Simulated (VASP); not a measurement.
# HfC (Fm-3m) in VASP: further runs, part 2 of 2

VASP 6.6.1.

### Step 4. Elastic constants, LDA

INCAR

```
SYSTEM = HfC
ALGO = Normal
EDIFF = 1E-8
ENCUT = 600
IBRION = 6
ISIF = 3
ISMEAR = -1
LASPH = .True.
LCHARG = .True.
LREAL = .False.
LWAVE = .False.
NELM = 60
NFREE = 2
NSW = 1
POTIM = 0.015
PREC = Accurate
SIGMA = 0.05
```

KPOINTS

```
k-points
0
Gamma
  7 7 7
  0 0 0
```

POSCAR

```
HfC
1.0
    0.0000000000      2.3250000000      2.3250000000
    2.3250000000      0.0000000000      2.3250000000
    2.3250000000      2.3250000000      0.0000000000
Hf C
1 1
Direct
    0.5000000000      0.5000000000      0.5000000000
    0.0000000000      0.0000000000      0.0000000000
```

Potentials or basis: VASP PAW LDA potentials, release 64 (Hf_pv, C).

Run with:

```console
$ cat potpaw_LDA.64/Hf_pv/POTCAR potpaw_LDA.64/C/POTCAR > POTCAR
$ mpirun -np 1 vasp_std > vasp.out
```

OUTCAR:

```text
SYSTEM = HfC
   EDIFF = 1E-8
   ENCUT = 600
   IBRION = 6
   ISIF = 3
   ISMEAR = -1
   LASPH = .True.
   LREAL = .False.
   NELM = 60
   NFREE = 2
   NSW = 1
   POTIM = 0.015
   PREC = Accurate

 ion  position               nearest neighbor table
   1  0.500  0.500  0.500-   2 2.33   2 2.33   2 2.33   2 2.33   2 2.33   2 2.33
   2  0.000  0.000  0.000-   1 2.33   1 2.33   1 2.33   1 2.33   1 2.33   1 2.33

  LATTYP: Found a face centered cubic cell.
 ALAT       =     4.6500000000

  Lattice vectors:

 A1 = (   0.0000000000,   2.3250000000,   2.3250000000)
 A2 = (   2.3250000000,   0.0000000000,   2.3250000000)
 A3 = (   2.3250000000,   2.3250000000,   0.0000000000)

Analysis of symmetry for initial positions (statically):
=====================================================================
 Subroutine PRICEL returns:
 Original cell was already a primitive cell.

 Routine SETGRP: Setting up the symmetry group for a
 face centered cubic supercell.

 Subroutine GETGRP returns: Found 48 space group operations
 (whereof 48 operations were pure point group operations)
 out of a pool of 48 trial point group operations.

The static configuration has the point symmetry O_h .

Analysis of symmetry for dynamics (positions and initial velocities):
[... 697 lines left out ...]
  -------------------------------------------------------------------------------------
  Total       -1.8174503     -1.8279480     -1.8279480      0.0000000      0.0000000     -0.0000000
  in kB     -115.8441873   -116.5133113   -116.5133113      0.0000000      0.0000000     -0.0000000
  external PRESSURE =    -116.2902700 kB  Pullay stress =       0.0000000 kB
[... 17 lines left out ...]
  FREE ENERGIE OF THE ION-ELECTRON SYSTEM (eV)
  ---------------------------------------------------
  free  energy   TOTEN  =       -22.8449917702 eV

  energy  without entropy=      -22.8403080998  energy(sigma->0) =      -22.84264994

 INTERNAL STRAIN TENSORS FROM STRAINED CELLS
 ============================================

 INTERNAL STRAIN TENSOR FOR ION    1 for displacements in x,y,z  (eV/Angst):
          X           Y           Z          XY          YZ          ZX
  --------------------------------------------------------------------------------
  x    -0.00000     0.00000     0.00000     0.00000     0.00000     0.00000
  y    -0.00000     0.00000    -0.00000    -0.00000     0.00000    -0.00000
  z     0.00000     0.00000     0.00000    -0.00000     0.00000    -0.00000

 INTERNAL STRAIN TENSORS FROM DISPLACED ATOMS
 ============================================

 INTERNAL STRAIN TENSOR FOR ION    1 for displacements in x,y,z  (eV/Angst):
          X           Y           Z          XY          YZ          ZX
  --------------------------------------------------------------------------------
  x     0.00000     0.00000     0.00000     0.00000     0.00000     0.00000
  y     0.00000     0.00000     0.00000     0.00000     0.00000     0.00000
  z     0.00000     0.00000     0.00000     0.00000     0.00000     0.00000

 INTERNAL STRAIN TENSOR FOR ION    2 for displacements in x,y,z  (eV/Angst):
          X           Y           Z          XY          YZ          ZX
  --------------------------------------------------------------------------------
  x     0.00000     0.00000     0.00000     0.00000     0.00000     0.00000
  y     0.00000     0.00000     0.00000     0.00000     0.00000     0.00000
  z     0.00000     0.00000     0.00000     0.00000     0.00000     0.00000

 Eigenvectors and eigenvalues of the dynamical matrix
 ----------------------------------------------------

   1 f  =   12.612983 THz    79.249710 2PiTHz  420.723827 cm-1    52.163083 meV
             X         Y         Z           dx          dy          dz
      2.325000  2.325000  2.325000     0.000000    0.251117    0.000000
      0.000000  0.000000  0.000000     0.000000   -0.967957    0.000000
[... 21 lines left out ...]
   6 f/i=    0.000269 THz     0.001688 2PiTHz    0.008962 cm-1     0.001111 meV
             X         Y         Z           dx          dy          dz
      2.325000  2.325000  2.325000     0.000000   -0.967957    0.000000
      0.000000  0.000000  0.000000     0.000000   -0.251117    0.000000

--------------------------------------------------------------------------------------------------------

 ELASTIC MODULI CONTR FROM IONIC RELAXATION (kBar)
 Direction    XX          YY          ZZ          XY          YZ          ZX
 --------------------------------------------------------------------------------
 XX           0.0000      0.0000      0.0000      0.0000      0.0000      0.0000
 YY           0.0000      0.0000      0.0000      0.0000      0.0000      0.0000
 ZZ           0.0000      0.0000      0.0000      0.0000      0.0000      0.0000
 XY           0.0000      0.0000      0.0000      0.0000      0.0000      0.0000
 YZ           0.0000      0.0000      0.0000      0.0000      0.0000      0.0000
 ZX           0.0000      0.0000      0.0000      0.0000      0.0000      0.0000
 --------------------------------------------------------------------------------

 TOTAL ELASTIC MODULI (kBar)
 Direction    XX          YY          ZZ          XY          YZ          ZX
 --------------------------------------------------------------------------------
 XX        4520.6159   1198.5467   1198.5467      0.0000      0.0000     -0.0000
 YY        1198.5467   4520.6159   1198.5467      0.0000      0.0000     -0.0000
 ZZ        1198.5467   1198.5467   4520.6159      0.0000      0.0000     -0.0000
 XY           0.0000      0.0000      0.0000   1577.5365      0.0000      0.0000
 YZ           0.0000      0.0000      0.0000      0.0000   1577.5365      0.0000
 ZX          -0.0000     -0.0000     -0.0000      0.0000      0.0000   1577.5365
 --------------------------------------------------------------------------------
```

stdout:

```text
POSCAR found type information on POSCAR HfC
 POSCAR found :  2 types and       2 ions
 scaLAPACK will be used
 LDA part: xc-table for (Slater(with rela. corr.)+CA(PZ))
 , standard interpolation
 POSCAR, INCAR and KPOINTS ok, starting setup
 FFT: planning ... GRIDC
 FFT: planning ... GRID_SOFT
 FFT: planning ... GRID
 WAVECAR not read
 entering main loop
 Found     2 degrees of freedom:
 Adding 6 more for cell shape distortion
 Finite differences POTIM= 0.01500 DOF=   8
 bond charge predicted
 Finite differences progress:
 bond charge predicted
 Finite differences progress:
 bond charge predicted
 Finite differences progress:
 bond charge predicted
 Finite differences progress:
 bond charge predicted
 Finite differences progress:
 bond charge predicted
 Finite differences progress:
 bond charge predicted
 Finite differences progress:
 bond charge predicted
 Finite differences progress:
 bond charge predicted
 Finite differences progress:
 bond charge predicted
 Finite differences progress:
 bond charge predicted
 Finite differences progress:
 bond charge predicted
 Finite differences progress:
 bond charge predicted
 Finite differences progress:
 bond charge predicted
 Finite differences progress:
 bond charge predicted
 Finite differences progress:
 bond charge predicted
 Finite differences progress:
```

It took 4.7 min on 1 thread of AMD EPYC 7R13 (Zen 3), shared host; peak memory 0.17 GiB.

What came out:

| Quantity | Value |
| --- | --- |
| Elastic constants C11, C12, C44 | 440, 108, 158 GPa |
| Voigt bulk modulus | 219 GPa |
| Highest phonon frequency at Γ, LO-TO splitting left out | 421 cm⁻¹ |

Phonon frequencies in cm⁻¹ (negative: imaginary):
```
              q point        frequencies
(0.000, 0.000, 0.000)  0 0 0 421 421 421
```

Elastic tensor in Voigt notation (GPa, in the Cartesian axes of the cell as first typed):
```
440 108 108   0   0   0
108 440 108   0   0   0
108 108 440   0   0   0
  0   0   0 158   0   0
  0   0   0   0 158   0
  0   0   0   0   0 158
```

Clamped-ion elastic tensor (GPa):
```
440 108 108   0   0   0
108 440 108   0   0   0
108 108 440   0   0   0
  0   0   0 158   0   0
  0   0   0   0 158   0
  0   0   0   0   0 158
```

Pressure term: the cell is under a tension of 11.6 GPa (a pressure of −11.6 GPa), the mean of the first three numbers on OUTCAR's first "in kB" line. That line isn't among those quoted here. With IBRION = 6, VASP's tables follow a convention in which the nine constants of the upper-left block (C11, C12, …, C33) lack the cell's pressure, while stability, moduli and sound speeds follow from the slopes of stress against strain, which include it. So 11.6 GPa was taken from those nine, and the others, such as C44, are unchanged. That makes C11 440 GPa in place of 452, and the Voigt bulk modulus 219 GPa in place of 231. The table in the OUTCAR excerpt is as VASP printed it.

Caveat: the cell is under stress, which shifts elastic constants; spin-orbit coupling is left out, which moves the levels of the heavy elements.

### Step 5. Elastic constants, PBEsol

INCAR

```
PREC = Accurate
ENCUT = 600
EDIFF = 1E-8
ISMEAR = -1
SIGMA = 0.05
LREAL = F
LASPH = T
NELM = 100
ALGO = Normal
ISIF = 3
LWAVE = F
LCHARG = T
GGA = PS
NBANDS = 14
IBRION = 6
NFREE = 2
POTIM = 0.015
NSW = 1
```

KPOINTS

```
regular mesh
0
Gamma
  7 7 7
```

POSCAR is that of step 4.

Potentials or basis: VASP PAW PBE potentials, release 64 (Hf_pv, C).

Run with:

```console
$ cat potpaw_PBE.64/Hf_pv/POTCAR potpaw_PBE.64/C/POTCAR > POTCAR
$ mpirun -np 1 vasp_std > vasp.out
```

OUTCAR:

```text
PREC = Accurate
   ENCUT = 600
   EDIFF = 1E-8
   ISMEAR = -1
   LREAL = F
   LASPH = T
   NELM = 100
   ISIF = 3
   GGA = PS
   IBRION = 6
   NFREE = 2
   POTIM = 0.015
   NSW = 1

 ion  position               nearest neighbor table
   1  0.500  0.500  0.500-   2 2.33   2 2.33   2 2.33   2 2.33   2 2.33   2 2.33
   2  0.000  0.000  0.000-   1 2.33   1 2.33   1 2.33   1 2.33   1 2.33   1 2.33

  LATTYP: Found a face centered cubic cell.
 ALAT       =     4.6500000000

  Lattice vectors:

 A1 = (   0.0000000000,   2.3250000000,   2.3250000000)
 A2 = (   2.3250000000,   0.0000000000,   2.3250000000)
 A3 = (   2.3250000000,   2.3250000000,   0.0000000000)

Analysis of symmetry for initial positions (statically):
=====================================================================
 Subroutine PRICEL returns:
 Original cell was already a primitive cell.

 Routine SETGRP: Setting up the symmetry group for a
 face centered cubic supercell.

 Subroutine GETGRP returns: Found 48 space group operations
 (whereof 48 operations were pure point group operations)
 out of a pool of 48 trial point group operations.

The static configuration has the point symmetry O_h .

Analysis of symmetry for dynamics (positions and initial velocities):
=====================================================================
 Subroutine PRICEL returns:
 Original cell was already a primitive cell.

 Routine SETGRP: Setting up the symmetry group for a
[... 766 lines left out ...]
  in kB      -69.4076817    -70.1053635    -70.1053635     -0.0000000      0.0000000      0.0000000
  external PRESSURE =     -69.8728029 kB  Pullay stress =       0.0000000 kB
[... 17 lines left out ...]
  FREE ENERGIE OF THE ION-ELECTRON SYSTEM (eV)
  ---------------------------------------------------
  free  energy   TOTEN  =       -22.1733353215 eV

  energy  without entropy=      -22.1686715752  energy(sigma->0) =      -22.17100345

 INTERNAL STRAIN TENSORS FROM STRAINED CELLS
 ============================================

 INTERNAL STRAIN TENSOR FOR ION    1 for displacements in x,y,z  (eV/Angst):
          X           Y           Z          XY          YZ          ZX
  --------------------------------------------------------------------------------
  x    -0.00000     0.00000     0.00000     0.00000     0.00000    -0.00000
  y     0.00000     0.00000    -0.00000    -0.00000     0.00000     0.00000
  z    -0.00000    -0.00000    -0.00000    -0.00000    -0.00000     0.00000

 INTERNAL STRAIN TENSORS FROM DISPLACED ATOMS
 ============================================

 INTERNAL STRAIN TENSOR FOR ION    1 for displacements in x,y,z  (eV/Angst):
          X           Y           Z          XY          YZ          ZX
  --------------------------------------------------------------------------------
  x     0.00000     0.00000     0.00000     0.00000     0.00000     0.00000
  y     0.00000     0.00000     0.00000     0.00000     0.00000     0.00000
  z     0.00000     0.00000     0.00000     0.00000     0.00000     0.00000

 INTERNAL STRAIN TENSOR FOR ION    2 for displacements in x,y,z  (eV/Angst):
          X           Y           Z          XY          YZ          ZX
  --------------------------------------------------------------------------------
  x     0.00000     0.00000     0.00000     0.00000     0.00000     0.00000
  y     0.00000     0.00000     0.00000     0.00000     0.00000     0.00000
  z     0.00000     0.00000     0.00000     0.00000     0.00000     0.00000

 Eigenvectors and eigenvalues of the dynamical matrix
 ----------------------------------------------------

   1 f  =   13.131604 THz    82.508300 2PiTHz  438.023153 cm-1    54.307925 meV
             X         Y         Z           dx          dy          dz
      2.325000  2.325000  2.325000     0.000000    0.251165    0.000000
      0.000000  0.000000  0.000000     0.000000   -0.967944    0.000000
[... 21 lines left out ...]
   6 f/i=    0.000933 THz     0.005859 2PiTHz    0.031107 cm-1     0.003857 meV
             X         Y         Z           dx          dy          dz
      2.325000  2.325000  2.325000     0.000000    0.000000    0.967944
      0.000000  0.000000  0.000000     0.000000    0.000000    0.251165

--------------------------------------------------------------------------------------------------------

 ELASTIC MODULI CONTR FROM IONIC RELAXATION (kBar)
 Direction    XX          YY          ZZ          XY          YZ          ZX
 --------------------------------------------------------------------------------
 XX           0.0000      0.0000      0.0000      0.0000      0.0000      0.0000
 YY           0.0000      0.0000      0.0000      0.0000      0.0000      0.0000
 ZZ           0.0000      0.0000      0.0000      0.0000      0.0000      0.0000
 XY           0.0000      0.0000      0.0000      0.0000      0.0000      0.0000
 YZ           0.0000      0.0000      0.0000      0.0000      0.0000      0.0000
 ZX           0.0000      0.0000      0.0000      0.0000      0.0000      0.0000
 --------------------------------------------------------------------------------

 TOTAL ELASTIC MODULI (kBar)
 Direction    XX          YY          ZZ          XY          YZ          ZX
 --------------------------------------------------------------------------------
 XX        4629.2642   1180.4823   1180.4823      0.0000     -0.0000      0.0000
 YY        1180.4823   4629.2642   1180.4823      0.0000      0.0000      0.0000
 ZZ        1180.4823   1180.4823   4629.2642      0.0000      0.0000      0.0000
 XY           0.0000      0.0000      0.0000   1578.7009     -0.0000      0.0000
 YZ          -0.0000      0.0000      0.0000     -0.0000   1578.7009      0.0000
 ZX           0.0000      0.0000      0.0000      0.0000      0.0000   1578.7009
 --------------------------------------------------------------------------------
```

stdout:

```text
POSCAR found type information on POSCAR HfC
 POSCAR found :  2 types and       2 ions
 scaLAPACK will be used
 -----------------------------------------------------------------------------
|                                                                             |
|                                                                             |
|     You enforced a specific xc type in the INCAR file but a different       |
|     I HOPE YOU KNOW WHAT YOU ARE DOING!                                     |
[... 32 lines left out ...]
 Finite differences progress:
 bond charge predicted
 Finite differences progress:
 bond charge predicted
 Finite differences progress:
 bond charge predicted
 Finite differences progress:
 bond charge predicted
 Finite differences progress:
 bond charge predicted
 Finite differences progress:
 bond charge predicted
 Finite differences progress:
```

Wall time 8 min (1 thread of AMD EPYC 7R43 (Zen 3), shared host); peak memory 0.18 GiB.

Results:

| Item | Value |
| --- | --- |
| Elastic constants C11, C12, C44 | 456, 111, 158 GPa |
| Voigt bulk modulus | 226 GPa |
| Highest phonon frequency at Γ, LO-TO splitting left out | 438 cm⁻¹ |

Phonon frequencies in cm⁻¹ (negative: imaginary):
| q point | frequencies |
| --- | --- |
| (0.000, 0.000, 0.000) | 0 0 0 438 438 438 |

Elastic tensor in Voigt notation (GPa, in the Cartesian axes of the cell as first typed):
```
456 111 111   0   0   0
111 456 111   0   0   0
111 111 456   0   0   0
  0   0   0 158   0   0
  0   0   0   0 158   0
  0   0   0   0   0 158
```

Clamped-ion elastic tensor (GPa):
```
456 111 111   0   0   0
111 456 111   0   0   0
111 111 456   0   0   0
  0   0   0 158   0   0
  0   0   0   0 158   0
  0   0   0   0   0 158
```

Pressure term: here the cell is under a tension of 7.0 GPa (a pressure of −7.0 GPa), so 7.0 GPa was taken from the nine constants of the upper-left block (C11, C12, …, C33). The stress quoted in this step is from later in the run. That makes C11 456 GPa in place of 463, and the Voigt bulk modulus 226 GPa in place of 233. The table in the OUTCAR excerpt is as VASP printed it.

Caveat: the cell is under stress, which shifts elastic constants; the PAW data sets were made with another functional, which shifts forces and pressure a little; spin-orbit coupling is left out, which moves the levels of the heavy elements.
